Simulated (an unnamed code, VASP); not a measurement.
TePb in VASP and in the unnamed code

```
Pb Te
1.0
     4.00229    0.00000    0.00000
     0.00000    4.00229    0.00000
     0.00000    0.00000    4.00229
Pb Te
1 1
Cartesian
  0.0000 0.0000 0.0000
  2.0011 2.0011 2.0011
```

Alike in both runs: task relaxation of cell and atoms; functional RPBE; dispersion D3(BJ); k mesh 7 × 7 × 7; occupations fermi-dirac, width 0.05 eV; no spin polarisation.

|  | VASP | unnamed code |
| --- | --- | --- |
| version | VASP 6.6.1 | unnamed code |
| potentials or method | VASP PAW PBE potentials, release 64 (Pb_d, Te) | unnamed-code PAW |
| plane-wave cutoff (eV) | 600 | 420 |
| valence electrons in the cell | 20 | 30 |

VASP gave:

| Quantity | Value |
| --- | --- |
| relaxed volume (Å³/atom) | 22.11 |
| relaxed cell length with the largest relative difference (Å) | 3.536 |

Problem. Estimate the unnamed code's values.

Solution. Relaxed volume (Å³/atom): 22.12; relaxed cell length with the largest relative difference (Å): 3.537.

VASP's potentials were made for PBE, not for RPBE. VASP's potentials hold 20 valence electrons a cell and the unnamed code's 30, so a difference there can come from the potentials and not from the codes.

Spin-orbit coupling is off throughout. Noted on VASP's run: the volume moved by over 15 %. Noted on the unnamed code's run: the volume moved by over 15 %; the plane-wave basis is chosen anew once the cell has moved, so the energies of steps on either side of that aren't comparable.

How long it took:

|  | VASP | unnamed code |
| --- | --- | --- |
| wall time | not given | 4.9 s |
| run on | 1 core | 2 threads |
| processor | Intel Xeon Platinum 8488C (Sapphire Rapids) | Intel Xeon at 2.7 GHz |
| launch command | `mpirun -np 1 vasp_std > vasp.out` | `dft run input.yaml --threads 2 --pin off --max-ram 5632MiB --backend cpu --events-out ev --progress --plain --runs-dir out` |

Each run was timed once on a shared host, so it is rough. The unnamed code's time covers its whole relaxation, of 7 steps. The unnamed code was a development build. These times show the scale of the cost.
